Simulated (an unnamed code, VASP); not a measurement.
**One calculation of Al2O3, two programs**

Contents of POSCAR:

```
Al2O3
1.0
    2.3795714516      1.3738462181      4.3316358130
   -2.3795714516      1.3738462181      4.3316358130
    0.0000000000     -2.7476924363      4.3316358130
Al O
4 6
Direct
    0.8519165699      0.8519165699      0.8519165699
    0.6480834301      0.6480834301      0.6480834301
    0.1480834301      0.1480834301      0.1480834301
    0.3519165699      0.3519165699      0.3519165699
    0.0625614924      0.4237100383      0.7768115193
    0.7561759940      0.0364810351      0.4704260209
    0.4497904956      0.7300955367      0.0831970177
    0.9497904956      0.5364810351      0.2768115193
    0.2561759940      0.9237100383      0.5831970177
    0.5625614924      0.2300955367      0.9704260209
```

INCAR.step1

```
SYSTEM = Al2O3
ALGO     = Normal         ! electronic algorithm
EDIFF    = 1E-5           ! SCF threshold, eV
ENCUT    = 660            ! plane-wave cutoff, eV
GGA      = PE             ! functional
GGA_COMPAT= .FALSE.      
ISMEAR   = 0              ! smearing method
LASPH    = .TRUE.         ! aspherical terms in the spheres
LCHARG   = .FALSE.        ! write CHGCAR
LREAL    = .FALSE.        ! projectors in reciprocal space
LWAVE    = .TRUE.         ! write WAVECAR
NBANDS   = 35             ! bands
NELM     = 120            ! most SCF steps
PREC     = Accurate       ! precision mode
SIGMA    = 0.05           ! smearing width, eV
```

The input INCAR.step2:

```
SYSTEM = Al2O3
ALGO     = Normal         ! electronic algorithm
EDIFF    = 1E-6           ! SCF threshold, eV
ENCUT    = 660            ! plane-wave cutoff, eV
GGA_COMPAT= .FALSE.      
ISIF     = 2              ! what is computed and relaxed
ISMEAR   = 0              ! smearing method
ISTART   = 1            
LASPH    = .TRUE.         ! aspherical terms in the spheres
LCHARG   = .TRUE.         ! write CHGCAR
LELF     = .TRUE.         ! ELF
LMIXTAU  = .TRUE.       
LREAL    = .FALSE.        ! projectors in reciprocal space
LVHAR    = .TRUE.       
LWAVE    = .FALSE.        ! write WAVECAR
METAGGA  = R2SCAN         ! meta-GGA
NBANDS   = 35             ! bands
NELM     = 120            ! most SCF steps
PREC     = Accurate       ! precision mode
SIGMA    = 0.05           ! smearing width, eV
```

The input KPOINTS:

```
k-points
0
G
  6 6 6
  0 0 0
```

Input for the unnamed code:

```yaml
crystal:
  lattice:
    - [2.3795714516, 1.3738462181, 4.331635813]
    - [-2.3795714516, 1.3738462181, 4.331635813]
    - [0.0, -2.7476924363, 4.331635813]
  atoms:
    - { symbol: Al, position: [0.8519165699, 0.8519165699, 0.8519165699] }
    - { symbol: Al, position: [0.6480834301, 0.6480834301, 0.6480834301] }
    - { symbol: Al, position: [0.1480834301, 0.1480834301, 0.1480834301] }
    - { symbol: Al, position: [0.3519165699, 0.3519165699, 0.3519165699] }
    - { symbol: O, position: [0.0625614924, 0.4237100383, 0.7768115193] }
    - { symbol: O, position: [0.756175994, 0.0364810351, 0.4704260209] }
    - { symbol: O, position: [0.4497904956, 0.7300955367, 0.0831970177] }
    - { symbol: O, position: [0.9497904956, 0.5364810351, 0.2768115193] }
    - { symbol: O, position: [0.256175994, 0.9237100383, 0.5831970177] }
    - { symbol: O, position: [0.5625614924, 0.2300955367, 0.9704260209] }
basis:
  ecutwfc: 500
kpoints:
  mp_grid: { grid: [6, 6, 6] }
hamiltonian:
  xc: r2scan
scf:
  occupations: { method: gaussian, width: 0.05 }
output:
  forces: true
  stress: true
  eigenvalues: true
```

Change from the starting cell: all O atoms moved +0.125 Å, as atom 5 towards its neighbour atom 3 (Al) at 1.856 Å.

Alike in both runs: task single point; functional r2SCAN; k mesh 6 × 6 × 6; occupations gaussian, width 0.05 eV; no spin polarisation.

|  | VASP | unnamed code |
| --- | --- | --- |
| version | VASP 6.6.1 | unnamed code |
| potentials or method | VASP PAW PBE potentials, release 64 (Al, O), cutoff 660 eV | scalar-relativistic, plane waves, PAW |
| valence electrons in the cell | 48 | 48 |

```csv
,VASP,unnamed code,unnamed code less VASP
gap on the k mesh at the Fermi level (eV),7.07,7.05,-0.020
least direct gap on the mesh (eV),7.07,7.05,-0.020
pressure (GPa),1.7,2.5,+0.82
"traceless stress, the component that is largest in VASP (GPa)",-1.70,-1.66,+0.040
rms of the force components (eV/Å),0.810,0.791,-0.0183
```

VASP's potentials were made for PBE, not for r2SCAN. Atom by atom the forces differ by 0.022 eV/Å (rms over components).

Cost of the runs:

|  | unnamed code | VASP |
| --- | --- | --- |
| wall time | 13 s | not given |
| run on | 2 threads | 1 core |
| processor | AMD EPYC 9R45 (Zen 5) | Intel Xeon 8259CL |
| launch command | `dft run input.yaml --threads 2 --pin off --max-ram 5120MiB --backend cpu --events-out ev --progress --plain --runs-dir out` | `mpirun -np 1 vasp_std > vasp.out` |

Each time is that of a single run on a shared host, so it is rough. A time includes anything else that the run computed. The unnamed code was a development build.
